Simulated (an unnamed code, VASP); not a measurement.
# Two plane-wave programs on Zr3TiC4

```
CELL_PARAMETERS angstrom
3.27898 0.00000 0.00000
0.00000 3.27898 0.00000
0.00000 0.00000 9.23276
ATOMIC_POSITIONS crystal
Zr 0.00000 0.00000 0.74273
Zr 0.50000 0.50000 0.00000
Zr 0.00000 0.00000 0.25727
Ti 0.50000 0.50000 0.50000
C 0.00000 0.00000 0.00000
C 0.50000 0.50000 0.26029
C 0.00000 0.00000 0.50000
C 0.50000 0.50000 0.73971
```

Alike in both runs: functional PBE; k mesh 6 × 6 × 2; occupations gaussian, width 0.1 eV; no spin polarisation.

The unnamed code relaxed the structure, and its values are those at the end. VASP's run is a single point on that final structure, the one shown.

|  | VASP | unnamed code |
| --- | --- | --- |
| version | VASP 6.6.1 | unnamed code |
| potentials or method | VASP PAW PBE potentials, release 64 (Zr_sv, Ti_sv, C) | scalar-relativistic, plane waves, PAW |
| plane-wave cutoff (eV) | 600 | 420 |
| valence electrons in the cell | 64 | 64 |

VASP gave:

| Quantity | Value |
| --- | --- |
| gap on the k mesh at the Fermi level (eV) | none |
| pressure (GPa) | 0.2 |
| rms of the force components (eV/Å) | 0.010 |

**Question.** Which values does the unnamed code return?

**Answer.** gap on the k mesh at the Fermi level (eV): none; pressure (GPa): 0.0; rms of the force components (eV/Å): 0.009.

A gap of «none» marks a metal or a gap that the smearing closes.

Time and hardware:

|  | unnamed code | VASP |
| --- | --- | --- |
| wall time | 21 s | not given |
| run on | 1 thread | 1 core |
| processor | Arm Neoverse V2 | virtual AMD Turin |
| launch command | `dft run input.yaml --threads 1 --pin off --max-ram 2560MiB --backend cpu --events-out ev --progress --plain --runs-dir out` | `mpirun -np 1 vasp_std > vasp.out` |

Each run was timed once on a host shared with other jobs, which can slow it. The unnamed code's time covers its whole relaxation, of 5 steps. The unnamed code was a development build.
